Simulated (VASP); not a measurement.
Runs of VASP 6.6.1 on ZnS. The structure is that of space group F-43m (No. 216), or close to it. The cells are those of the table. 

```tsv
level	cell	share of exact exchange	screening parameter	gap on the mesh (eV)	pressure (GPa)
r2SCANh	a = 3.770 Å, angles 60.0°, 2 atoms	0.1	-	3.55	(a)
PBE0	a = 3.896 Å, angles 60.0°, 2 atoms	0.25	-	3.75	-3.4
HSE06	a = 3.837 Å, angles 60.0°, 2 atoms	0.25	0.2079 1/Å	3.27	(c)
r2SCANh	a = 3.796 Å, angles 60.0°, 2 atoms	0.1	-	3.45	(b)
B3LYP	a = 3.847 Å, angles 60.0°, 2 atoms	0.2	-	3.56	2.0
```

Alike in all rows: task single point; potentials or basis VASP PAW PBE potentials, release 64 (Zn, S); no spin polarisation; k mesh 5 × 5 × 5; cutoff (eV) 520; smearing fermi-dirac 0.05 eV.

Task: Estimate the missing entries.

Result: (a) 2.9; (b) 1.1; (c) 0.0.

Caveats: the PAW data sets were made with another functional, which shifts forces and pressure a little; the cell stands under tension (at least some runs).

Timing: 5 timed runs behind this (inputs of 2 atoms) took 9.4 to 33 min of wall time each (median 27 min), on one MPI rank of various AMD EPYC and Intel Xeon processors. The hosts were shared with other jobs.
